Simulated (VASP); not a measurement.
Input of a VASP 6.6.1 run:

INCAR

```
SYSTEM = TaN
ALGO = Normal ; EDIFF = 1E-7
EDIFFG = -0.05 ; ENCUT = 600
GGA = PE ; GGA_COMPAT = .False.
IBRION = 2 ; ISIF = 3
ISMEAR = 0 ; LASPH = .True.
LCHARG = .False. ; LREAL = .False.
LWAVE = .False. ; NELM = 120
NELMIN = 4 ; NSW = 100
PREC = Accurate ; SIGMA = 0.1
```

Contents of KPOINTS:

```
k-points
0
Gamma
  8 8 8
  0 0 0
```

Contents of POSCAR:

```
TaN
1.0
    0.0000000000      2.1790000000      2.1790000000
    2.1790000000      0.0000000000      2.1790000000
    2.1790000000      2.1790000000      0.0000000000
Ta N
1 1
Direct
    0.5000000000      0.5000000000      0.5000000000
    0.0000000000      0.0000000000      0.0000000000
```

Potentials or basis: VASP PAW PBE potentials, release 64 (Ta_pv, N).

The run is started by

```bash
$ cat potpaw_PBE.64/Ta_pv/POTCAR potpaw_PBE.64/N/POTCAR > POTCAR
$ mpirun -np 1 vasp_std > vasp.out
```

Question: Estimate the relaxed volume.

Answer: 10.82 Å³/atom.

Question: Predict the band gap on the k mesh.

Answer: Zero (bands 8 and 9 overlap by 3.91 eV).

Question: Estimate the relaxed cell.

Answer: a = 3.128 Å, b = 3.128 Å, c = 3.128 Å, α = 60.00°, β = 60.00°, γ = 60.00°.

Question: What does it give for the space group after relaxing (to 0.1 Å)?

Answer: Fm-3m (No. 225).

Step by step:
| step | energy change (eV) | largest force (eV/Å) | pressure (GPa) | volume (Å³) |
| --- | --- | --- | --- | --- |
| 1 | 0.0000 | 0.0000 | 15.63 | 20.69 |
| 2 | 0.1606 | 0.0000 | -26.25 | 23.86 |
| 3 | -0.0426 | 0.0000 | -0.50 | 21.64 |

Caveat: the highest band is partly filled, so the run has too few bands; spin-orbit coupling is left out, which moves the levels of the heavy elements. Zero-point motion and thermal expansion aren't in these numbers.

Run time: the PBE cell relaxation behind this (2 atoms in its input) took 36 s of wall time on one MPI rank of Intel Xeon 8481C. The host was shared with other jobs, which can slow a run.
